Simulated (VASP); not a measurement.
# ThN2 (Fm-3m) in VASP: a series of runs

ThN2 is run at these levels: PBEsol; tasks: single point.

Everything below comes from runs of VASP 6.6.1. Logs are shortened: lines on timing, memory, paths and dates and some standing lists are left out, and cuts for length are marked.

## 1. The cell of the first run

The structure is cubic, space group Fm-3m (No. 225). The conventional cell has a = 5.619 Å, b = 5.619 Å, c = 5.619 Å, α = 90.00°, β = 90.00°, γ = 90.00°. Within 3.2 Å of Th (site symmetry m-3m) lie 8 N at 2.43 Å. Within 3.2 Å of N (site symmetry -43m) lie 4 Th at 2.43 Å and 6 N at 2.81 Å.

## 2. Single point, PBEsol

Input file INCAR:

```
SYSTEM = ThN2
  PREC = Accurate
  ENCUT = 520
  EDIFF = 1E-7
  ISMEAR = 0
  SIGMA = 0.05
  LREAL = .FALSE.
  LASPH = .TRUE.
  NELM = 60
  ALGO = Fast
  ISIF = 2
  LWAVE = .FALSE.
  LCHARG = .FALSE.
  GGA = PS
  NBANDS = 18
```

Input file KPOINTS:

```
regular mesh
0
G
  10 10 10
  0 0 0
```

Input file POSCAR:

```
ThN2
1.0
    0.0000000000      2.8095851147      2.8095851147
    2.8095851147      0.0000000000      2.8095851147
    2.8095851147      2.8095851147      0.0000000000
Th N
1 2
Direct
    0.0000000000      0.0000000000      0.0000000000
    0.2500000000      0.2500000000      0.2500000000
    0.7500000000      0.7500000000      0.7500000000
```

Potentials or basis: VASP PAW PBE potentials, release 64 (Th, N).

Run with:

```
$ cat potpaw_PBE.64/Th/POTCAR potpaw_PBE.64/N/POTCAR > POTCAR
$ mpirun -np 1 vasp_std > vasp.out
```

OUTCAR:

```text
SYSTEM = ThN2
   PREC = Accurate
   ENCUT = 520
   EDIFF = 1E-7
   ISMEAR = 0
   LREAL = .FALSE.
   LASPH = .TRUE.
   NELM = 60
   ISIF = 2
   GGA = PS

 ion  position               nearest neighbor table
   1  0.000  0.000  0.000-   2 2.43   3 2.43   3 2.43   3 2.43   3 2.43   2 2.43   2 2.43   2 2.43

   2  0.250  0.250  0.250-   1 2.43   1 2.43   1 2.43   1 2.43
   3  0.750  0.750  0.750-   1 2.43   1 2.43   1 2.43   1 2.43

  LATTYP: Found a face centered cubic cell.
 ALAT       =     5.6191702294

  Lattice vectors:

 A1 = (   0.0000000000,   2.8095851147,   2.8095851147)
 A2 = (   2.8095851147,   0.0000000000,   2.8095851147)
 A3 = (   2.8095851147,   2.8095851147,   0.0000000000)

Analysis of symmetry for initial positions (statically):
=====================================================================
 Subroutine PRICEL returns:
 Original cell was already a primitive cell.

 Routine SETGRP: Setting up the symmetry group for a
 face centered cubic supercell.

 Subroutine GETGRP returns: Found 48 space group operations
 (whereof 48 operations were pure point group operations)
 out of a pool of 48 trial point group operations.

The static configuration has the point symmetry O_h .

Analysis of symmetry for dynamics (positions and initial velocities):
=====================================================================
 Subroutine PRICEL returns:
 Original cell was already a primitive cell.

 Routine SETGRP: Setting up the symmetry group for a
 face centered cubic supercell.

 Subroutine GETGRP returns: Found 48 space group operations
 (whereof 48 operations were pure point group operations)
 out of a pool of 48 trial point group operations.

The dynamic configuration has the point symmetry O_h .

 Subroutine INISYM returns: Found 48 space group operations
 (whereof 48 operations are pure point group operations),
 and found     1 'primitive' translations

----------------------------------------------------------------------------------------

                                     Primitive cell

  volume of cell :      44.3564

  direct lattice vectors                    reciprocal lattice vectors
     0.000000000  2.809585115  2.809585115    -0.177962218  0.177962218  0.177962218
     2.809585115  0.000000000  2.809585115     0.177962218 -0.177962218  0.177962218
     2.809585115  2.809585115  0.000000000     0.177962218  0.177962218 -0.177962218

  length of vectors
     3.973353374  3.973353374  3.973353374     0.308239604  0.308239604  0.308239604

  position of ions in fractional coordinates (direct lattice)
     0.000000000  0.000000000  0.000000000
     0.250000000  0.250000000  0.250000000
     0.750000000  0.750000000  0.750000000

  ion indices of the primitive-cell ions
   primitive index   ion index
                 1           1
                 2           2
                 3           3

----------------------------------------------------------------------------------------

 KPOINTS: regular mesh

Automatic generation of k-mesh.
 Grid dimensions read from file:
 generate k-points for:   10   10   10

 Generating k-lattice:

  Cartesian coordinates                     Fractional coordinates (reciprocal lattice)
    -0.017796222  0.017796222  0.017796222     0.100000000  0.000000000  0.000000000
     0.017796222 -0.017796222  0.017796222     0.000000000  0.100000000  0.000000000
     0.017796222  0.017796222 -0.017796222     0.000000000  0.000000000  0.100000000

  Length of vectors
     0.030823960  0.030823960  0.030823960

  Shift w.r.t. Gamma in fractional coordinates (k-lattice)
     0.000000000  0.000000000  0.000000000

 Subroutine IBZKPT returns following result:
 ===========================================

 Found     47 irreducible k-points:

 Following reciprocal coordinates:
            Coordinates               Weight
  0.000000  0.000000  0.000000      1.000000
  0.100000  0.000000  0.000000      8.000000
  0.200000  0.000000  0.000000      8.000000
  0.300000  0.000000  0.000000      8.000000
  0.400000  0.000000  0.000000      8.000000
  0.500000  0.000000  0.000000      4.000000
[... 16 lines left out ...]
  0.300000  0.300000  0.000000      6.000000
  0.400000  0.300000  0.000000     24.000000
 [... further k-points ...]
   k-points           NKPTS =     47   k-points in BZ     NKDIM =     47   number of bands    NBANDS=     18
   number of dos      NEDOS =    301   number of ions     NIONS =      3
   total plane-waves  NPLWV =  27000
   dimension x,y,z NGX =    30 NGY =   30 NGZ =   30
   dimension x,y,z NGXF=    60 NGYF=   60 NGZF=   60
   ions per type =               1   2
   NGX,Y,Z   is equivalent  to a cutoff of  12.55, 12.55, 12.55 a.u.
   NGXF,Y,Z  is equivalent  to a cutoff of  25.10, 25.10, 25.10 a.u.
 SYSTEM =  ThN2
   PREC   = accura    normal or accurate (medium, high low for compatibility)
   ISTART =      0    job   : 0-new  1-cont  2-samecut
   ICHARG =      2    charge: 1-file 2-atom 10-const
   ISPIN  =      1    spin polarized calculation?
   LNONCOLLINEAR =      F non collinear calculations
   LSORBIT =      F    spin-orbit coupling
   LASPH  =      T    aspherical Exc in radial PAW
   ENCUT  =  520.0 eV  38.22 Ry    6.18 a.u.   7.39  7.39  7.39*2*pi/ulx,y,z
   NELM   =     60;   NELMIN=  2; NELMDL= -5     # of ELM steps
   EDIFF  = 0.1E-06   stopping-criterion for ELM
   LREAL  =      F    real-space projection
   EDIFFG = 0.1E-05   stopping-criterion for IOM
   NSW    =      0    number of steps for IOM
   IBRION =     -1    ionic relax: 0-MD 1-quasi-New 2-CG
   NFREE  =      0    steps in history (QN), initial steepest desc. (CG)
   ISIF   =      2    stress and relaxation
   ISYM   =      2    0-nonsym 1-usesym 2-fastsym
   POTIM  = 0.5000    time-step for ionic-motion
   TEBEG  =    0.0;   TEEND  =   0.0 temperature during run
   PSTRESS=    0.0 pullay stress
   NELECT =      22.0000    total number of electrons
   NUPDOWN=      -1.0000    fix difference up-down
   EMIN   =  10.00;   EMAX   =-10.00  energy-range for DOS
   EFERMI =   0.00;   METHOD = LEGACY
   ISMEAR =     0;   SIGMA  =   0.05  broadening in eV -4-tet -1-fermi 0-gaus
   EFERMI_NEDOS =   21; number of points for ismear=-14 and -15
   IALGO  =     68    algorithm
   IMIX   =      4    mixing-type and parameters
     AMIX     =   0.40;   BMIX     =  1.00
     AMIX_MAG =   1.60;   BMIX_MAG =  1.00
  volume/ion in A,a.u.               =      14.79        99.78
  Fermi-wavevector in a.u.,A,eV,Ry     =   1.295876  2.448851 22.848199  1.679295
  Thomas-Fermi vector in A             =   2.427368
   LORBIT       =      0    0 simple, 1 ext, 2 COOP (PROOUT), +10 PAW based schemes
   GGA     = PS    functional components
   LHFCALC =     F    Hartree Fock is set to
   AEXX    =    0.0000 exact exchange contribution
   IVDW    =     0    specifies the selected vdW correction
   LEPSILON=     F    determine dielectric tensor
   LRPA    =     F    only Hartree local field effects (RPA)
 non-spin polarized calculation
 RMM-DIIS sequential band-by-band and
 Gauss-broadening in eV      SIGMA  =   0.05
  energy-cutoff  :      520.00
  volume of cell :       44.36
 maximum number of plane-waves:      1243
 NGX is ok and might be reduce to    30
   NGX = 15   NGY = 15   NGZ = 15

 number of electron      22.0000002 magnetization

 Free energy of the ion-electron system (eV)
  ---------------------------------------------------
  ext. energy  EPLUGINS =         0.00000000
  ---------------------------------------------------
  free energy    TOTEN  =       -27.24066443 eV

  energy without entropy =      -27.23678494  energy(sigma->0) =      -27.23872469

 E-fermi :   5.2382     XC(G=0): -11.4517

 val. band max:        5.2380375199   @ k =   0.2000   0.1000   0.0000
 cond. band min:       5.2492475967   @ k =   0.5000   0.4000   0.0000
 fundamental gap:      0.0112100768
 Fermi energy:         5.2381571248

 k-point     1 :       0.0000    0.0000    0.0000
  band No.  band energies     occupation
      1     -31.4034      2.00000
      2      -9.1859      2.00000
      3      -9.1859      2.00000
      4      -9.1859      2.00000
      5      -8.0994      2.00000
      6      -6.1755      2.00000
[... 10 lines left out ...]
     17      11.5444      0.00000
     18      12.1397      0.00000

 k-point     2 :       0.1000    0.0000    0.0000
  band No.  band energies     occupation
      1     -31.3939      2.00000
      2      -9.8116      2.00000
      3      -9.2136      2.00000
      4      -9.2136      2.00000
      5      -7.4527      2.00000
      6      -6.2522      2.00000
[... 10 lines left out ...]
     17      11.3892      0.00000
     18      11.8866      0.00000

 k-point     3 :       0.2000    0.0000    0.0000
  band No.  band energies     occupation
      1     -31.3689      2.00000
      2     -10.6523      2.00000
      3      -9.2846      2.00000
      4      -9.2846      2.00000
      5      -6.9873      2.00000
      6      -5.9657      2.00000
[... 10 lines left out ...]
     17      11.5241      0.00000
     18      12.6117      0.00000

 k-point     4 :       0.3000    0.0000    0.0000
  band No.  band energies     occupation
      1     -31.3377      2.00000
      2     -11.3284      2.00000
      3      -9.3693      2.00000
      4      -9.3693      2.00000
      5      -7.2083      2.00000
      6      -5.0794      2.00000
[... 375 lines left out ...]
      4      -9.3636      2.00000
      5      -6.0784      2.00000
      6      -5.6658      2.00000
[... 10 lines left out ...]
     17      11.3554      0.00000
     18      11.4609      0.00000

 k-point    23 :       0.3000    0.3000    0.0000
  band No.  band energies     occupation
      1     -31.3159      2.00000
      2     -11.5206      2.00000
      3      -9.6463      2.00000
      4      -9.6463      2.00000
      5      -6.9530      2.00000
      6      -4.7716      2.00000
[... 10 lines left out ...]
     17      11.4860      0.00000
     18      11.7288      0.00000

 k-point    24 :       0.4000    0.3000    0.0000
  band No.  band energies     occupation
      1     -31.2957      2.00000
      2     -11.7461      2.00000
      3      -9.9275      2.00000
      4      -9.7200      2.00000
      5      -6.8581      2.00000
      6      -4.3390      2.00000
[... 10 lines left out ...]
     17      11.4402      0.00000
     18      11.7594      0.00000

 [... further k-points ...]
[... 5 lines left out ...]
  --------------------------------------------------------------------------------------
  -------------------------------------------------------------------------------------
  Total        0.0644643      0.0644643      0.0644643      0.0000000      0.0000000     -0.0000000
  in kB        2.3284835      2.3284835      2.3284835      0.0000000      0.0000000     -0.0000000
  external PRESSURE =       2.3284835 kB  Pullay stress =       0.0000000 kB

 VOLUME and BASIS-vectors are now :
 -----------------------------------------------------------------------------
  energy-cutoff  :      520.00
  volume of cell :       44.36
      direct lattice vectors                 reciprocal lattice vectors
     0.000000000  2.809585115  2.809585115    -0.177962218  0.177962218  0.177962218
     2.809585115  0.000000000  2.809585115     0.177962218 -0.177962218  0.177962218
     2.809585115  2.809585115  0.000000000     0.177962218  0.177962218 -0.177962218

 POSITION                                       TOTAL-FORCE (eV/Angst)
 -----------------------------------------------------------------------------------
      0.00000      0.00000      0.00000         0.000000      0.000000     -0.000000
      1.40479      1.40479      1.40479        -0.000000     -0.000000      0.000000
      4.21438      4.21438      4.21438         0.000000      0.000000     -0.000000
 -----------------------------------------------------------------------------------
    total drift:                                0.000000     -0.000000      0.000000

  FREE ENERGIE OF THE ION-ELECTRON SYSTEM (eV)
  ---------------------------------------------------
  free  energy   TOTEN  =       -27.2406644301 eV

  energy  without entropy=      -27.2367849447  energy(sigma->0) =      -27.23872469
```

Run time: 98 s. Hardware: 1 thread of Intel Xeon Platinum 8488C (Sapphire Rapids), shared host; peak memory 0.2 GiB.

Results:

```yaml
Free_energy: -27.2407 eV
Pressure: 0.2 GPa
Band_gap_on_the_k_mesh: zero (bands 11 and 12 overlap by 0.83 eV)
```

Caveat: the PAW data sets were made with another functional, which shifts forces and pressure a little; spin-orbit coupling is left out, which moves the levels of the heavy elements.

## 3. Single point, PBEsol

Input file INCAR:

```
SYSTEM = ThN2
PREC = Accurate ; ENCUT = 520
EDIFF = 1E-6 ; ISMEAR = 0
SIGMA = 0.05 ; LREAL = .False.
LASPH = .True. ; NELM = 60
ALGO = Normal ; ISIF = 2
LWAVE = .False. ; LCHARG = .False.
GGA = PS ; NBANDS = 18
```

Input file KPOINTS:

```
regular mesh
0
Gamma
  10 10 10
  0 0 0
```

Input file POSCAR:

```
ThN2
1.0
    0.0000000000      2.8084722610      2.8084722610
    2.8084722610      0.0000000000      2.8084722610
    2.8084722610      2.8084722610      0.0000000000
Th N
1 2
Direct
    0.0000000000      0.0000000000      0.0000000000
    0.2500000000      0.2500000000      0.2500000000
    0.7500000000      0.7500000000      0.7500000000
```

Potentials or basis: VASP PAW PBE potentials, release 64 (Th, N).

Run with:

```
$ cat potpaw_PBE.64/Th/POTCAR potpaw_PBE.64/N/POTCAR > POTCAR
$ mpirun -np 1 vasp_std > vasp.out
```

It took 36 s on 1 thread of Intel Xeon Platinum 8488C (Sapphire Rapids), shared host; peak memory 0.2 GiB.

Results (log left out):

```
Free energy            : -27.2405 eV
Pressure               : 0.4 GPa
Band gap on the k mesh : zero (bands 11 and 12 overlap by 0.83 eV)
```

Levels at points of the mesh, in eV from the Fermi level:
| k point | band 8 | band 9 | band 10 | band 11 | band 12 | band 13 | band 14 | band 15 |
| --- | --- | --- | --- | --- | --- | --- | --- | --- |
| (0.00, 0.00, 0.00) | -3.89 | -3.89 | -0.13 | -0.13 | -0.13 | 5.24 | 5.24 | 6.05 |
| (0.50, 0.00, 0.00) | -2.97 | -1.01 | -0.83 | -0.29 | -0.29 | 4.29 | 5.51 | 5.51 |
| (0.50, 0.50, 0.00) | -0.68 | -0.68 | -0.30 | -0.30 | -0.02 | 4.73 | 4.98 | 5.35 |

Caveat: the PAW data sets were made with another functional, which shifts forces and pressure a little; spin-orbit coupling is left out, which moves the levels of the heavy elements.

## 4. Single point, PBEsol

This run uses another cell than the first one, of 23.04 Å³/atom.

Input file INCAR:

```
SYSTEM = ThN2
PREC     = Accurate       ! precision mode
ENCUT    = 520            ! plane-wave cutoff, eV
EDIFF    = 1E-7           ! SCF threshold, eV
ISMEAR   = 0              ! smearing method
SIGMA    = 0.05           ! smearing width, eV
LREAL    = .FALSE.        ! projectors in reciprocal space
LASPH    = .TRUE.         ! aspherical terms in the spheres
NELM     = 80             ! most SCF steps
ALGO     = Normal         ! electronic algorithm
ISIF     = 2              ! what is computed and relaxed
LWAVE    = .FALSE.        ! write WAVECAR
LCHARG   = .TRUE.         ! write CHGCAR
GGA      = PS             ! functional
LELF     = .TRUE.         ! ELF
LVHAR    = .TRUE.       
NBANDS   = 18             ! bands
```

Input file KPOINTS:

```
Automatic mesh
0
G
  6 6 6
  0 0 0
```

Input file POSCAR:

```
ThN2
1.0
    0.0000000000      3.2573554273      3.2573554273
    3.2573554273      0.0000000000      3.2573554273
    3.2573554273      3.2573554273      0.0000000000
Th N
1 2
Direct
    0.0000000000      0.0000000000      0.0000000000
    0.2500000000      0.2500000000      0.2500000000
    0.7500000000      0.7500000000      0.7500000000
```

Run with:

```
$ cat potpaw_PBE.64/Th/POTCAR potpaw_PBE.64/N/POTCAR > POTCAR
$ mpirun -np 1 vasp_std > vasp.out
```

Wall time 29 s (1 thread of Intel Xeon Platinum 8488C (Sapphire Rapids), shared host); peak memory 0.21 GiB.

It converged, with:

- Free energy: -23.8900 eV
- Pressure: -30.0 GPa
- Band gap on the k mesh: zero (bands 11 and 12 overlap by 0.53 eV)

Levels at points of the mesh, in eV from the Fermi level:
| k point | band 8 | band 9 | band 10 | band 11 | band 12 | band 13 | band 14 | band 15 |
| --- | --- | --- | --- | --- | --- | --- | --- | --- |
| (0.00, 0.00, 0.00) | -2.27 | -2.27 | 0.09 | 0.09 | 0.09 | 3.36 | 3.36 | 3.36 |
| (0.50, 0.00, 0.00) | -1.65 | -1.00 | -0.80 | -0.34 | -0.34 | 2.87 | 3.17 | 3.17 |
| (0.50, 0.50, 0.00) | -0.98 | -0.98 | -0.09 | -0.09 | 0.19 | 2.95 | 3.12 | 3.12 |

Caveat: the cell stands under tension; the PAW data sets were made with another functional, which shifts forces and pressure a little; spin-orbit coupling is left out, which moves the levels of the heavy elements.

## 5. Single point, PBEsol (15.29 Å³/atom)

This run uses another cell than the first one, of 15.29 Å³/atom.

Input file INCAR:

```
PREC     = Accurate       # precision mode
ENCUT    = 520            # plane-wave cutoff, eV
EDIFF    = 1E-6           # SCF threshold, eV
ISMEAR   = 0              # smearing method
SIGMA    = 0.05           # smearing width, eV
LREAL    = False          # projectors in reciprocal space
LASPH    = True           # aspherical terms in the spheres
NELM     = 100            # most SCF steps
ALGO     = Normal         # electronic algorithm
ISIF     = 2              # what is computed and relaxed
LWAVE    = False          # write WAVECAR
LCHARG   = False          # write CHGCAR
GGA      = PS             # functional
NBANDS   = 18             # bands
```

Input file KPOINTS:

```
regular mesh
0
Gamma
  6 6 6
```

Input file POSCAR:

```
ThN2
1.0
    0.0000000000      2.8409358687      2.8409358687
    2.8409358687      0.0000000000      2.8409358687
    2.8409358687      2.8409358687      0.0000000000
Th N
1 2
Direct
    0.0000000000      0.0000000000      0.0000000000
    0.2500000000      0.2500000000      0.2500000000
    0.7500000000      0.7500000000      0.7500000000
```

Run with:

```
$ cat potpaw_PBE.64/Th/POTCAR potpaw_PBE.64/N/POTCAR > POTCAR
$ mpirun -np 1 vasp_std > vasp.out
```

Wall time 19 s (1 thread of Intel Xeon Platinum 8488C (Sapphire Rapids), shared host); peak memory 0.18 GiB.

The run converged. Its results:

```
Free energy            : -27.2283 eV
Pressure               : -5.0 GPa
Band gap on the k mesh : zero (bands 11 and 12 overlap by 0.77 eV)
```

Levels at points of the mesh, in eV from the Fermi level:
```
           k point  band 9  band 10  band 11  band 12  band 13  band 14
(0.00, 0.00, 0.00)   -3.80    -0.17    -0.17    -0.17     5.07     5.07
(0.50, 0.00, 0.00)   -1.09    -0.93    -0.37    -0.37     4.15     5.26
(0.50, 0.50, 0.00)   -0.82    -0.34    -0.34    -0.05     4.55     4.80
```

Caveat: the cell stands under tension; the PAW data sets were made with another functional, which shifts forces and pressure a little; spin-orbit coupling is left out, which moves the levels of the heavy elements.

## 6. Summary

| cell | k mesh | gap on the mesh (eV) | pressure (GPa) |
| --- | --- | --- | --- |
| a = 3.973 Å, angles 60.0°, 3 atoms | 10 × 10 × 10 | none | 0.2 |
| a = 3.972 Å, angles 60.0°, 3 atoms | 10 × 10 × 10 | none | 0.4 |
| a = 4.607 Å, angles 60.0°, 3 atoms | 6 × 6 × 6 | none | -30.0 |
| a = 4.018 Å, angles 60.0°, 3 atoms | 6 × 6 × 6 | none | -5.0 |

Alike in all rows: task single point; level PBEsol; potentials or basis VASP PAW PBE potentials, release 64 (Th, N); no spin polarisation; cutoff (eV) 520; smearing gaussian 0.05 eV.

Caveats: the PAW data sets were made with another functional, which shifts forces and pressure a little; spin-orbit coupling is left out, which moves the levels of the heavy elements; the cell stands under tension (at least some runs).

Total energies depend on the potentials used, so only differences within one code and one set of settings carry meaning.

The gap in the log of VASP goes by the Fermi energy; the results here count the filled bands.